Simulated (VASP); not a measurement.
# SnGeTe2 (Cm) in VASP: G0W0 quasiparticle levels with PBE

Aim: the G0W0 quasiparticle levels of SnGeTe2 with PBE.

All numbers are computed with VASP 6.6.1; they aren't measurements. Logs are shortened: lines on timing, memory, paths and dates and some standing lists are left out, and cuts for length are marked.

## Step 1: The cell of the first run

It takes space group Cm (No. 8, monoclinic). Conventional cell: a = 7.927 Å, b = 4.327 Å, c = 7.524 Å, α = 90.00°, β = 108.30°, γ = 90.00°. Ge (site symmetry m) has 6 Te at 2.83 to 3.36 Å within 3.7 Å. Within 3.7 Å of Te (site symmetry m) lie 3 Ge at 2.84 to 3.36 Å and 3 Sn at 3.03 to 3.40 Å. Te (site symmetry m) has 3 Ge at 2.83 to 3.34 Å and 3 Sn at 3.01 to 3.36 Å within 3.7 Å. Sn (site symmetry m) has 6 Te at 3.01 to 3.40 Å within 4.0 Å.

## Step 2: G0W0 quasiparticle levels, PBE

File POSCAR:

```
SnGeTe2
1.0
    3.9636431794     -2.1635387757     -0.0122920549
    3.9636431794      2.1635387757     -0.0122920549
   -2.3406346519      0.0000000000      7.1510204111
Ge Te Sn
1 2 1
Direct
    0.5156408986      0.5156408986      0.5032874954
    0.2049284926      0.2049284926      0.7220039698
    0.7150620305      0.7150620305      0.2508812685
    0.0013685583      0.0013685583      0.0028272562
```

File INCAR.step1:

```
SYSTEM = SnGeTe2
PREC     = Accurate       ! precision mode
ENCUT    = 500            ! plane-wave cutoff, eV
EDIFF    = 1E-8           ! SCF threshold, eV
ISMEAR   = 0              ! smearing method
SIGMA    = 0.01           ! smearing width, eV
LREAL    = .False.        ! projectors in reciprocal space
LASPH    = .True.         ! aspherical terms in the spheres
NELM     = 60             ! most SCF steps
ALGO     = Normal         ! electronic algorithm
LWAVE    = .True.         ! write WAVECAR
LCHARG   = .False.        ! write CHGCAR
GGA      = PE             ! functional
```

File INCAR.step2:

```
SYSTEM = SnGeTe2
PREC     = Accurate       ! precision mode
ENCUT    = 500            ! plane-wave cutoff, eV
EDIFF    = 1E-8           ! SCF threshold, eV
ISMEAR   = 0              ! smearing method
SIGMA    = 0.01           ! smearing width, eV
LREAL    = .False.        ! projectors in reciprocal space
LASPH    = .True.         ! aspherical terms in the spheres
NELM     = 1              ! most SCF steps
ALGO     = Exact          ! electronic algorithm
LWAVE    = .True.         ! write WAVECAR
LCHARG   = .False.        ! write CHGCAR
GGA      = PE             ! functional
NBANDS   = 385            ! bands
LOPTICS  = .True.         ! frequency-dependent dielectric function
ISTART   = 1
```

File INCAR.step3:

```
SYSTEM = SnGeTe2
PREC     = Accurate       ! precision mode
ENCUT    = 500            ! plane-wave cutoff, eV
EDIFF    = 1E-8           ! SCF threshold, eV
ISMEAR   = 0              ! smearing method
SIGMA    = 0.01           ! smearing width, eV
LREAL    = .False.        ! projectors in reciprocal space
LASPH    = .True.         ! aspherical terms in the spheres
ALGO     = EVGW0          ! electronic algorithm
LWAVE    = .False.        ! write WAVECAR
LCHARG   = .False.        ! write CHGCAR
GGA      = PE             ! functional
NELMGW   = 1            
NBANDS   = 385            ! bands
ENCUTGW  = 120.0          ! cutoff of the response function
NOMEGA   = 96             ! frequency points
PRECFOCK = Fast         
ISTART   = 1            
NBANDSGW = 28           
OMEGAMAX = 20
```

File KPOINTS:

```
Automatic mesh
0
Gamma
  4 4 2
  0 0 0
```

Potentials or basis: VASP PAW PBE potentials, release 64 (Ge_d_GW, Te_GW, Sn_d_GW).

On the command line:

```sh
$ cat potpaw_PBE.64/Ge_d_GW/POTCAR potpaw_PBE.64/Te_GW/POTCAR potpaw_PBE.64/Sn_d_GW/POTCAR > POTCAR
$ cp INCAR.step1 INCAR
$ mpirun -np 1 vasp_std > vasp.out
$ cp INCAR.step2 INCAR
$ mpirun -np 1 vasp_std > vasp.out
$ cp INCAR.step3 INCAR
$ mpirun -np 1 vasp_std > vasp.out
```

OUTCAR:

```text
SYSTEM = SnGeTe2
   PREC = Accurate
   ENCUT = 500
   EDIFF = 1E-8
   ISMEAR = 0
   LREAL = .False.
   LASPH = .True.
   GGA = PE
   NELMGW = 1
   ENCUTGW = 120.0
   PRECFOCK = Fast
   ISTART = 1

 ion  position               nearest neighbor table
   1  0.516  0.516  0.503-   3 2.83   2 2.84   2 2.84   3 3.34   3 3.34   2 3.36
   2  0.205  0.205  0.722-   1 2.84   1 2.84   4 3.03   1 3.36   4 3.40   4 3.40
   3  0.715  0.715  0.251-   1 2.83   4 3.01   4 3.01   1 3.34   1 3.34   4 3.36
   4  0.001  0.001  0.003-   3 3.01   3 3.01   2 3.03   3 3.36   2 3.40   2 3.40

  LATTYP: Found a base centered monoclinic cell.
 ALAT       =     7.9273244788
 B/A-ratio  =     0.5458433754
 C/A-ratio  =     0.9491648912
 COS(beta)  =    -0.3140209835

  Lattice vectors:

 A1 = (   3.9636431794,  -2.1635387757,  -0.0122920549)
 A2 = (   3.9636431794,   2.1635387757,  -0.0122920549)
 A3 = (  -2.3406346519,   0.0000000000,   7.1510204111)

Analysis of symmetry for initial positions (statically):
=====================================================================
 Subroutine PRICEL returns:
 Original cell was already a primitive cell.

 Routine SETGRP: Setting up the symmetry group for a
 base centered monoclinic supercell.

 Subroutine GETGRP returns: Found  2 space group operations
 (whereof  2 operations were pure point group operations)
 out of a pool of  4 trial point group operations.

The static configuration has the point symmetry C_1h.

Analysis of symmetry for dynamics (positions and initial velocities):
=====================================================================
 Subroutine PRICEL returns:
 Original cell was already a primitive cell.

 Routine SETGRP: Setting up the symmetry group for a
 base centered monoclinic supercell.

 Subroutine GETGRP returns: Found  2 space group operations
 (whereof  2 operations were pure point group operations)
 out of a pool of  4 trial point group operations.

The dynamic configuration has the point symmetry C_1h.

 Subroutine INISYM returns: Found  2 space group operations
 (whereof  2 operations are pure point group operations),
 and found     1 'primitive' translations

----------------------------------------------------------------------------------------

                                     Primitive cell

  volume of cell :     122.5226

  direct lattice vectors                    reciprocal lattice vectors
     3.963643179 -2.163538776 -0.012292055     0.126274750 -0.231102861  0.041331592
     3.963643179  2.163538776 -0.012292055     0.126274750  0.231102861  0.041331592
    -2.340634652  0.000000000  7.151020411     0.000434113  0.000000000  0.139982274

  length of vectors
     4.515696888  4.515696888  7.524338077     0.266574839  0.266574839  0.139982947

  position of ions in fractional coordinates (direct lattice)
     0.515640899  0.515640899  0.503287495
     0.204928493  0.204928493  0.722003970
     0.715062031  0.715062031  0.250881269
     0.001368558  0.001368558  0.002827256

  ion indices of the primitive-cell ions
   primitive index   ion index
                 1           1
                 2           2
                 3           3
                 4           4

----------------------------------------------------------------------------------------

 KPOINTS: Automatic mesh

Automatic generation of k-mesh.
 Grid dimensions read from file:
 generate k-points for:    4    4    2

 Generating k-lattice:

  Cartesian coordinates                     Fractional coordinates (reciprocal lattice)
     0.031568687 -0.057775715  0.010332898     0.250000000 -0.000000000  0.000000000
     0.031568687  0.057775715  0.010332898    -0.000000000  0.250000000  0.000000000
     0.000217057  0.000000000  0.069991137     0.000000000  0.000000000  0.500000000

  Length of vectors
     0.066643710  0.066643710  0.069991474

  Shift w.r.t. Gamma in fractional coordinates (k-lattice)
     0.000000000  0.000000000  0.000000000

 Subroutine IBZKPT returns following result:
 ===========================================

 Found     14 irreducible k-points:

 Following reciprocal coordinates:
            Coordinates               Weight
  0.000000  0.000000  0.000000      1.000000
  0.250000  0.000000  0.000000      4.000000
  0.500000  0.000000  0.000000      2.000000
  0.250000  0.250000  0.000000      2.000000
  0.500000  0.250000 -0.000000      4.000000
 -0.250000  0.250000  0.000000      2.000000
  0.500000  0.500000  0.000000      1.000000
  0.000000  0.000000  0.500000      1.000000
  0.250000  0.000000  0.500000      4.000000
  0.500000 -0.000000  0.500000      2.000000
  0.250000  0.250000  0.500000      2.000000
  0.500000  0.250000  0.500000      4.000000
 -0.250000  0.250000  0.500000      2.000000
  0.500000  0.500000  0.500000      1.000000
   k-points           NKPTS =     14   k-points in BZ     NKDIM =     32   number of bands    NBANDS=    385
   number of dos      NEDOS =    301   number of ions     NIONS =      4
   total plane-waves  NPLWV =  72576
   dimension x,y,z NGX =    36 NGY =   36 NGZ =   56
   dimension x,y,z NGXF=    72 NGYF=   72 NGZF=  112
   ions per type =               1   2   1
   NGX,Y,Z   is equivalent  to a cutoff of  13.25, 13.25, 12.37 a.u.
   NGXF,Y,Z  is equivalent  to a cutoff of  26.51, 26.51, 24.75 a.u.
 SYSTEM =  SnGeTe2
   PREC   = accura    normal or accurate (medium, high low for compatibility)
   ISTART =      1    job   : 0-new  1-cont  2-samecut
   ICHARG =      0    charge: 1-file 2-atom 10-const
   ISPIN  =      1    spin polarized calculation?
   LNONCOLLINEAR =      F non collinear calculations
   LSORBIT =      F    spin-orbit coupling
   LASPH  =      T    aspherical Exc in radial PAW
   ENCUT  =  500.0 eV  36.75 Ry    6.06 a.u.   8.23  8.23 13.72*2*pi/ulx,y,z
   NELM   =     60;   NELMIN=  2; NELMDL=  0     # of ELM steps
   EDIFF  = 0.1E-07   stopping-criterion for ELM
   LREAL  =      F    real-space projection
   EDIFFG = 0.1E-06   stopping-criterion for IOM
   NSW    =      0    number of steps for IOM
   IBRION =     -1    ionic relax: 0-MD 1-quasi-New 2-CG
   NFREE  =      0    steps in history (QN), initial steepest desc. (CG)
   ISIF   =      0    stress and relaxation
   ISYM   =      3    0-nonsym 1-usesym 2-fastsym
   POTIM  = 0.5000    time-step for ionic-motion
   TEBEG  =    0.0;   TEEND  =   0.0 temperature during run
   PSTRESS=    0.0 pullay stress
   NELECT =      40.0000    total number of electrons
   NUPDOWN=      -1.0000    fix difference up-down
   EMIN   =  10.00;   EMAX   =-10.00  energy-range for DOS
   EFERMI =   0.00;   METHOD = LEGACY
   ISMEAR =     0;   SIGMA  =   0.01  broadening in eV -4-tet -1-fermi 0-gaus
   EFERMI_NEDOS =   21; number of points for ismear=-14 and -15
   IALGO  =     38    algorithm
   IMIX   =      4    mixing-type and parameters
     AMIX     =   0.40;   BMIX     =  1.00
     AMIX_MAG =   1.60;   BMIX_MAG =  1.00
  volume/ion in A,a.u.               =      30.63       206.71
  Fermi-wavevector in a.u.,A,eV,Ry     =   1.127257  2.130206 17.289023  1.270707
  Thomas-Fermi vector in A             =   2.263942
   LORBIT       =      0    0 simple, 1 ext, 2 COOP (PROOUT), +10 PAW based schemes
   GGA     = PE    functional components
   LHFCALC =     T    Hartree Fock is set to
   PRECFOCK=fast      Normal, Fast or Accurate (Low or Medium for compatibility)
   ENCUT4O =  -1.0   cutoff for four orbital integrals eV
   NKREDX  =     1    reduce k-point grid by
   NKREDY  =     1    reduce k-point grid by
   NKREDZ  =     1    reduce k-point grid by
   AEXX    =    1.0000 exact exchange contribution
   HFSCREEN=    0.0000 screening length (either q_TF or 0.3 A-1)
   HFSCREENC=   0.0000 screening length for correlation (either q_TF or 0.3 A-1)
   ENCUTFOCK=  -1.0 apply spherical cutoff to Coloumb kernel
   IVDW    =     0    specifies the selected vdW correction
   LEPSILON=     F    determine dielectric tensor
   LRPA    =     F    only Hartree local field effects (RPA)
   LRPAFORCE           =     F    calculate RPA forces
   ENCUTGW             = 120.0    cutoff for response function in eV
   ENCUTGWSOFT         =  96.0    soft cutoff for Coulomb kernel in GW response function in eV
   ENCUTLF             =  -1.0    cutoff for local field effects
   NELMGW              =     1    number of iterations in solving QP/BSE equation
   NELMHF              =     1    number of iterations in the inner HF iteration
   NKREDLFX            =     1    NKREDLFY  =   1   NKREDLFZ  =   1
 non-spin polarized calculation
 Gauss-broadening in eV      SIGMA  =   0.01
  energy-cutoff  :      500.00
  volume of cell :      122.52
 maximum number of plane-waves:      3122
 NGX is ok and might be reduce to    36
  NGX = 18; NGY = 18; NGZ = 30
   NGX = 17   NGY = 17   NGZ = 27
 maximum number of plane-waves:       376
 NGX is ok and might be reduce to    18

 QP shifts <psi_nk| G(iteration)W_0 |psi_nk>: iteration 1
 for sc-GW calculations column KS-energies equals QP-energies in previous step
 and V_xc(KS)=  KS-energies - (<T + V_ion + V_H > + <T+V_H+V_ion>^1  + <V_x>^1)

 k-point   1 :       0.0000    0.0000    0.0000
  band No.  KS-energies  QP-energies   sigma(KS)   V_xc(KS)     V^pw_x(r,r')   Z            occupation Imag(sigma)

      1     -19.9373     -22.9364     -28.0248     -23.1211     -38.1076       0.6116       2.0000       0.2415
      2     -19.9351     -22.9674     -28.0355     -23.1244     -38.1205       0.6174       2.0000       0.2408
      3     -19.9278     -22.9115     -28.0135     -23.1243     -38.0875       0.6103       2.0000       0.2286
      4     -19.9278     -22.9115     -28.0135     -23.1243     -38.0875       0.6103       2.0000       0.2286
      5     -19.9278     -22.9115     -28.0135     -23.1243     -38.0875       0.6103       2.0000       0.2286
      6     -16.6468     -18.7291     -20.7130     -17.5076     -27.0712       0.6496       2.0000       0.2519
[... 20 lines left out ...]
     27      10.6200      10.4339      -8.6606      -8.4116      -3.8471       0.7470       0.0000      -0.1806
     28      10.6815      10.4941      -8.6762      -8.4262      -3.8789       0.7495       0.0000      -0.1815

 k-point   2 :       0.2500    0.0000    0.0000
  band No.  KS-energies  QP-energies   sigma(KS)   V_xc(KS)     V^pw_x(r,r')   Z            occupation Imag(sigma)

      1     -19.9364     -22.9569     -28.0296     -23.1226     -38.1139       0.6155       2.0000       0.2422
      2     -19.9364     -22.9569     -28.0296     -23.1226     -38.1139       0.6155       2.0000       0.2422
      3     -19.9297     -22.9202     -28.0194     -23.1242     -38.0918       0.6109       2.0000       0.2276
      4     -19.9266     -22.9266     -28.0113     -23.1252     -38.0854       0.6140       2.0000       0.2284
      5     -19.9266     -22.9266     -28.0113     -23.1252     -38.0854       0.6140       2.0000       0.2284
      6     -16.6449     -18.7293     -20.7129     -17.5085     -27.0798       0.6505       2.0000       0.2594
[... 20 lines left out ...]
     27       9.5877       9.3800      -8.5067      -8.2302      -3.9403       0.7511       0.0000      -0.1361
     28      11.3818      11.2151      -8.8188      -8.5939      -3.7325       0.7411       0.0000      -0.2180

 k-point   3 :       0.5000    0.0000    0.0000
  band No.  KS-energies  QP-energies   sigma(KS)   V_xc(KS)     V^pw_x(r,r')   Z            occupation Imag(sigma)

      1     -19.9366     -22.9432     -28.0271     -23.1218     -38.1120       0.6129       2.0000       0.2430
      2     -19.9366     -22.9432     -28.0271     -23.1218     -38.1120       0.6129       2.0000       0.2430
      3     -19.9298     -22.9133     -28.0171     -23.1238     -38.0897       0.6097       2.0000       0.2280
      4     -19.9263     -22.9385     -28.0118     -23.1262     -38.0849       0.6165       2.0000       0.2279
      5     -19.9263     -22.9385     -28.0118     -23.1262     -38.0849       0.6165       2.0000       0.2279
      6     -16.6477     -18.7183     -20.7009     -17.5003     -27.0780       0.6469       2.0000       0.2708
[... 316 lines left out ...]
      3     -19.9297     -22.9233     -28.0184     -23.1240     -38.0907       0.6116       2.0000       0.2277
      4     -19.9263     -22.9308     -28.0113     -23.1259     -38.0845       0.6150       2.0000       0.2280
      5     -19.9263     -22.9308     -28.0113     -23.1259     -38.0845       0.6150       2.0000       0.2280
      6     -16.6460     -18.7233     -20.7077     -17.5031     -27.0810       0.6482       2.0000       0.2670
[... 20 lines left out ...]
     27       9.7273       9.5322      -8.4385      -8.1785      -3.7552       0.7506       0.0000      -0.1505
     28      10.0399       9.8733      -8.7717      -8.5480      -3.9598       0.7447       0.0000      -0.1800

 k-point  14 :       0.5000    0.5000    0.5000
  band No.  KS-energies  QP-energies   sigma(KS)   V_xc(KS)     V^pw_x(r,r')   Z            occupation Imag(sigma)

      1     -19.9386     -22.9241     -28.0173     -23.1182     -38.1011       0.6094       2.0000       0.2452
      2     -19.9351     -22.9554     -28.0340     -23.1249     -38.1168       0.6152       2.0000       0.2404
      3     -19.9282     -22.9132     -28.0145     -23.1252     -38.0889       0.6105       2.0000       0.2282
      4     -19.9282     -22.9132     -28.0145     -23.1252     -38.0889       0.6105       2.0000       0.2282
      5     -19.9256     -22.9330     -28.0066     -23.1264     -38.0783       0.6163       2.0000       0.2276
      6     -16.6526     -18.7173     -20.6939     -17.4978     -27.0652       0.6460       2.0000       0.2646
[... 20 lines left out ...]
     27       9.8653       9.7089      -8.8815      -8.6714      -4.1128       0.7440       0.0000      -0.1765
     28      10.1896      10.0274      -8.9599      -8.7411      -4.0769       0.7412       0.0000      -0.1925
```

It took 51 min on 1 thread of Intel Xeon 6975P-C (Granite Rapids), shared host; peak memory 3.2 GiB.

What came out:

```
Quasiparticle gap                                   : 0.66 eV
Least direct quasiparticle gap                      : 0.67 eV
Band gap of the starting levels on the mesh         : 0.53 eV
Least direct gap of the starting levels on the mesh : 0.54 eV
```

Caveat: the k points lie up to 0.44 Å⁻¹ apart; bands, screening cutoff and mesh are small and nothing is extrapolated, so the quasiparticle values aren't converged; spin-orbit coupling is left out, which moves the levels of the heavy elements.
